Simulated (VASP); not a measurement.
# NiO: single point with PBE+U

NiO:

```xyz
4
Lattice="4.2023 2.1012 2.1012 2.1012 4.2023 2.1012 2.1012 2.1012 4.2023" Properties=species:S:1:pos:R:3 pbc="T T T"
Ni    0.0000    0.0000    0.0000
Ni    4.2023    4.2023    4.2023
O     2.1012    2.1012    2.1012
O     6.3035    6.3035    6.3035
```

```json
{"Program": "VASP 6.6.1", "Task": "single point", "Functional": "PBE", "Potentials or basis": "VASP PAW PBE potentials, release 64 (Ni, O)", "Cutoff": "520 eV", "k mesh": "7 × 7 × 7", "Occupations": "fermi-dirac, width 0.1 eV", "Spin": "collinear spin, ferromagnetic start", "Starting moments": "[2.0, 2.0, 0.0, 0.0] μB", "Hubbard terms": "Ni d U = 2.11 eV", "Dipole correction": "no", "k mesh for the DOS": "11 × 11 × 11", "Occupations for the DOS": "tetrahedron", "Further INCAR settings": "ALGO = Normal; EDIFF = 1e-06; NBANDS = 28"}
```

| Quantity | Value |
| --- | --- |
| Net moment | 3.99 μB per cell |
| Site moments | Ni +1.69; O +0.28 μB |
| Valence electrons inside the program's atomic spheres | Ni 8.94; O 5.00 |

Levels at points of the mesh, in eV from the valence-band top:
Spin up:
```
           k point  band 14  band 15  band 16  band 17  band 18  band 19  band 20  band 21  band 22  band 23
(0.00, 0.00, 0.00)    -2.33    -2.33    -2.13     0.00     0.00     1.84     5.95    10.21    14.21    14.21
```
Spin down:
| k point | band 11 | band 12 | band 13 | band 14 | band 15 | band 16 | band 17 | band 18 |
| --- | --- | --- | --- | --- | --- | --- | --- | --- |
| (0.00, 0.00, 0.00) | -1.81 | -1.56 | -1.56 | -1.18 | 0.44 | 0.44 | 2.23 | 3.06 |

Eigenvalues of the final occupation matrices:
| site | spin | trace | eigenvalues |
| --- | --- | --- | --- |
| site 1 d | 1 | 4.94 | 0.97 0.97 0.97 1.02 1.02 |
| site 1 d | 2 | 3.28 | 0.19 0.19 0.97 0.97 0.97 |
| site 2 d | 1 | 4.94 | 0.97 0.97 0.97 1.02 1.02 |
| site 2 d | 2 | 3.28 | 0.19 0.19 0.97 0.97 0.97 |

It took 9.9 min on 1 thread of Intel Xeon 8259CL (shared host), peak memory 0.43 GiB.

The state reached can hang on the start; a lower one may exist.
